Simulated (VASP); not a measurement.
# Si (a cell with a defect) in VASP: a series of runs, part 2 of 2

VASP 6.6.1. The steps go on from the part before.

**3. Relaxation of the atoms, PBE (atoms taken out)**

Contents of INCAR:

```
SYSTEM = Si
PREC = Accurate
ENCUT = 520
EDIFF = 1E-6
ISMEAR = 0
SIGMA = 0.02
LREAL = Auto
LASPH = .True.
NELM = 80
ALGO = Normal
ISIF = 2
LWAVE = .False.
LCHARG = .False.
GGA = PE
IBRION = 2
NSW = 80
EDIFFG = -0.02
NELECT = 210.0
LUSENCCL = .False.
```

Contents of KPOINTS:

```
regular mesh
0
Gamma
  2 2 2
  0 0 0
```

Contents of POSCAR:

```
Si
1.0
    8.2051406440      0.0000000000      8.2051406440
    8.2051406440      8.2051406440      0.0000000000
    0.0000000000      8.2051406440      8.2051406440
Si
53
Direct
    0.1666666667      0.1666666667      0.1666666667
    0.2500000000      0.5833333333      0.2500000000
    0.2500000000      0.9166666667      0.2500000000
    0.5833333333      0.2500000000      0.2500000000
    0.5833333333      0.5833333333      0.2500000000
    0.5833333333      0.9166666667      0.2500000000
    0.9166666667      0.2500000000      0.2500000000
    0.9166666667      0.5833333333      0.2500000000
    0.9166666667      0.9166666667      0.2500000000
    0.2500000000      0.2500000000      0.5833333333
    0.2500000000      0.5833333333      0.5833333333
    0.2500000000      0.9166666667      0.5833333333
    0.5833333333      0.2500000000      0.5833333333
    0.5833333333      0.5833333333      0.5833333333
    0.5833333333      0.9166666667      0.5833333333
    0.9166666667      0.2500000000      0.5833333333
    0.9166666667      0.5833333333      0.5833333333
    0.9166666667      0.9166666667      0.5833333333
    0.2500000000      0.2500000000      0.9166666667
    0.2500000000      0.5833333333      0.9166666667
    0.2500000000      0.9166666667      0.9166666667
    0.5833333333      0.2500000000      0.9166666667
    0.5833333333      0.5833333333      0.9166666667
    0.5833333333      0.9166666667      0.9166666667
    0.9166666667      0.2500000000      0.9166666667
    0.9166666667      0.5833333333      0.9166666667
    0.9166666667      0.9166666667      0.9166666667
    0.1666666667      0.5000000000      0.1666666667
    0.1666666667      0.8333333333      0.1666666667
    0.5000000000      0.1666666667      0.1666666667
    0.5000000000      0.5000000000      0.1666666667
    0.5000000000      0.8333333333      0.1666666667
    0.8333333333      0.1666666667      0.1666666667
    0.8333333333      0.5000000000      0.1666666667
    0.8333333333      0.8333333333      0.1666666667
    0.1666666667      0.1666666667      0.5000000000
    0.1666666667      0.5000000000      0.5000000000
    0.1666666667      0.8333333333      0.5000000000
    0.5000000000      0.1666666667      0.5000000000
    0.5000000000      0.5000000000      0.5000000000
    0.5000000000      0.8333333333      0.5000000000
    0.8333333333      0.1666666667      0.5000000000
    0.8333333333      0.5000000000      0.5000000000
    0.8333333333      0.8333333333      0.5000000000
    0.1666666667      0.1666666667      0.8333333333
    0.1666666667      0.5000000000      0.8333333333
    0.1666666667      0.8333333333      0.8333333333
    0.5000000000      0.1666666667      0.8333333333
    0.5000000000      0.5000000000      0.8333333333
    0.5000000000      0.8333333333      0.8333333333
    0.8333333333      0.1666666667      0.8333333333
    0.8333333333      0.5000000000      0.8333333333
    0.8333333333      0.8333333333      0.8333333333
```

Potentials or basis: VASP PAW PBE potentials, release 64 (Si).

Run with:

```bash
$ cat potpaw_PBE.64/Si/POTCAR > POTCAR
$ mpirun -np 1 vasp_std > vasp.out
```

Wall time 13 min (1 × NVIDIA H100 80GB with 1 thread of Intel Xeon Platinum 8481C at 2.70GHz (Sapphire Rapids), shared host); peak memory 1.9 GiB.

Results (log left out):

| Quantity | Value |
| --- | --- |
| Free energy | -294.2466 eV |
| Energy gained by relaxing | 1.7 meV/atom |
| Ionic steps | 15 |
| Largest force after relaxing | 0.014 eV/Å |

Forces in eV/Å, atoms in the order of the input:
```
Si   0.000  0.000  0.000
Si   0.009  0.009 -0.001
Si  -0.009 -0.009 -0.001
Si   0.009 -0.001  0.009
Si  -0.004  0.004  0.004
Si   0.001 -0.009  0.009
Si  -0.009 -0.001 -0.009
Si   0.001  0.009 -0.009
Si  -0.001  0.001  0.001
Si  -0.001  0.009  0.009
Si   0.004 -0.004  0.004
Si  -0.009  0.001  0.009
Si   0.004  0.004 -0.004
Si  -0.004 -0.004 -0.004
Si   0.000  0.000  0.001
Si  -0.009  0.009  0.001
Si   0.000  0.001  0.000
Si  -0.001  0.000  0.000
Si  -0.001 -0.009 -0.009
Si   0.009  0.001 -0.009
Si   0.001 -0.001  0.001
Si   0.009 -0.009  0.001
Si   0.001  0.000  0.000
Si   0.000 -0.001  0.000
Si   0.001  0.001 -0.001
Si   0.000  0.000 -0.001
Si  -0.001 -0.001 -0.001
Si   0.000  0.000  0.000
Si   0.000  0.000  0.014
Si   0.000  0.000  0.000
Si  -0.002  0.002  0.002
Si  -0.002  0.002  0.002
Si   0.000  0.014  0.000
Si  -0.002  0.002  0.002
Si  -0.014  0.000  0.000
Si   0.000  0.000  0.000
Si   0.002 -0.002  0.002
Si   0.002 -0.002  0.002
Si   0.002  0.002 -0.002
Si   0.000  0.000  0.000
Si  -0.002 -0.002 -0.002
Si   0.002  0.002 -0.002
Si  -0.002 -0.002 -0.002
Si   0.002 -0.002 -0.002
Si   0.014  0.000  0.000
Si   0.002 -0.002  0.002
Si   0.000 -0.014  0.000
Si   0.002  0.002 -0.002
Si  -0.002 -0.002 -0.002
Si  -0.002  0.002 -0.002
Si   0.000  0.000 -0.014
Si  -0.002 -0.002  0.002
Si   0.002  0.002  0.002
```

The path:
| step | energy change (eV) | largest force (eV/Å) | pressure (GPa) |
| --- | --- | --- | --- |
| 1 | 0.0000 | 0.3279 | -3.20 |
| 2 | -0.0568 | 0.0952 | -3.20 |
| 3 | -0.0605 | 0.0919 | -3.19 |
| 4 | -0.0660 | 0.1001 | -3.17 |
| 5 | -0.0694 | 0.1051 | -3.14 |
| 6 | -0.0724 | 0.0985 | -3.12 |
| 7 | -0.0756 | 0.0720 | -3.08 |
| 8 | -0.0798 | 0.0700 | -3.07 |
| 9 | -0.0823 | 0.0634 | -3.06 |
| 10 | -0.0848 | 0.0550 | -3.04 |
| 11 | -0.0861 | 0.0441 | -3.02 |
| 12 | -0.0861 | 0.0424 | -3.01 |
| 13 | -0.0869 | 0.0316 | -3.00 |
| 14 | -0.0873 | 0.0353 | -2.98 |
| 15 | -0.0878 | 0.0143 | -2.97 |

Final structure:
```yaml
crystal:
  lattice:
    - [8.20514, 0.00000, 8.20514]
    - [8.20514, 8.20514, 0.00000]
    - [0.00000, 8.20514, 8.20514]
  atoms:
    - { symbol: Si, position: [0.16401, 0.16401, 0.16401] }
    - { symbol: Si, position: [0.25134, 0.58130, 0.25134] }
    - { symbol: Si, position: [0.25134, 0.91601, 0.25134] }
    - { symbol: Si, position: [0.58130, 0.25134, 0.25134] }
    - { symbol: Si, position: [0.58326, 0.58326, 0.25023] }
    - { symbol: Si, position: [0.58130, 0.91601, 0.25134] }
    - { symbol: Si, position: [0.91601, 0.25134, 0.25134] }
    - { symbol: Si, position: [0.91601, 0.58130, 0.25134] }
    - { symbol: Si, position: [0.91643, 0.91643, 0.25072] }
    - { symbol: Si, position: [0.25134, 0.25134, 0.58130] }
    - { symbol: Si, position: [0.25023, 0.58326, 0.58326] }
    - { symbol: Si, position: [0.25134, 0.91601, 0.58130] }
    - { symbol: Si, position: [0.58326, 0.25023, 0.58326] }
    - { symbol: Si, position: [0.58326, 0.58326, 0.58326] }
    - { symbol: Si, position: [0.58356, 0.91644, 0.58356] }
    - { symbol: Si, position: [0.91601, 0.25134, 0.58130] }
    - { symbol: Si, position: [0.91644, 0.58356, 0.58356] }
    - { symbol: Si, position: [0.91644, 0.91644, 0.58356] }
    - { symbol: Si, position: [0.25134, 0.25134, 0.91601] }
    - { symbol: Si, position: [0.25134, 0.58130, 0.91601] }
    - { symbol: Si, position: [0.25072, 0.91643, 0.91643] }
    - { symbol: Si, position: [0.58130, 0.25134, 0.91601] }
    - { symbol: Si, position: [0.58356, 0.58356, 0.91644] }
    - { symbol: Si, position: [0.58356, 0.91644, 0.91644] }
    - { symbol: Si, position: [0.91643, 0.25072, 0.91643] }
    - { symbol: Si, position: [0.91644, 0.58356, 0.91644] }
    - { symbol: Si, position: [0.91643, 0.91643, 0.91643] }
    - { symbol: Si, position: [0.16401, 0.50797, 0.16401] }
    - { symbol: Si, position: [0.16572, 0.83428, 0.16572] }
    - { symbol: Si, position: [0.50797, 0.16401, 0.16401] }
    - { symbol: Si, position: [0.50061, 0.50061, 0.16605] }
    - { symbol: Si, position: [0.50061, 0.83274, 0.16605] }
    - { symbol: Si, position: [0.83428, 0.16572, 0.16572] }
    - { symbol: Si, position: [0.83274, 0.50061, 0.16605] }
    - { symbol: Si, position: [0.83428, 0.83428, 0.16572] }
    - { symbol: Si, position: [0.16401, 0.16401, 0.50797] }
    - { symbol: Si, position: [0.16605, 0.50061, 0.50061] }
    - { symbol: Si, position: [0.16605, 0.83274, 0.50061] }
    - { symbol: Si, position: [0.50061, 0.16605, 0.50061] }
    - { symbol: Si, position: [0.50000, 0.50000, 0.50000] }
    - { symbol: Si, position: [0.50061, 0.83274, 0.50061] }
    - { symbol: Si, position: [0.83274, 0.16605, 0.50061] }
    - { symbol: Si, position: [0.83274, 0.50061, 0.50061] }
    - { symbol: Si, position: [0.83319, 0.83319, 0.50042] }
    - { symbol: Si, position: [0.16572, 0.16572, 0.83428] }
    - { symbol: Si, position: [0.16605, 0.50061, 0.83274] }
    - { symbol: Si, position: [0.16572, 0.83428, 0.83428] }
    - { symbol: Si, position: [0.50061, 0.16605, 0.83274] }
    - { symbol: Si, position: [0.50061, 0.50061, 0.83274] }
    - { symbol: Si, position: [0.50042, 0.83319, 0.83319] }
    - { symbol: Si, position: [0.83428, 0.16572, 0.83428] }
    - { symbol: Si, position: [0.83319, 0.50042, 0.83319] }
    - { symbol: Si, position: [0.83319, 0.83319, 0.83319] }
```

Levels at points of the mesh, in eV from the Fermi level:
| k point | band 101 | band 102 | band 103 | band 104 | band 105 | band 106 | band 107 | band 108 | band 109 | band 110 |
| --- | --- | --- | --- | --- | --- | --- | --- | --- | --- | --- |
| (0.00, 0.00, 0.00) | -0.60 | -0.60 | 0.13 | 0.13 | 0.13 | 1.07 | 1.07 | 1.07 | 1.19 | 1.19 |
| (0.50, 0.00, 0.00) | -0.75 | -0.36 | -0.36 | -0.08 | -0.08 | 0.08 | 1.04 | 1.04 | 1.49 | 1.49 |
| (0.50, 0.50, 0.00) | -0.45 | -0.45 | -0.39 | -0.22 | -0.18 | -0.16 | 0.94 | 0.94 | 1.22 | 1.26 |

Caveat: the cell carries a net charge on a neutralising background, which shifts energy and pressure; the cell differs from its parent crystal (atoms taken out); the cell is charged against a uniform background, so pressure and absolute levels hang on convention.
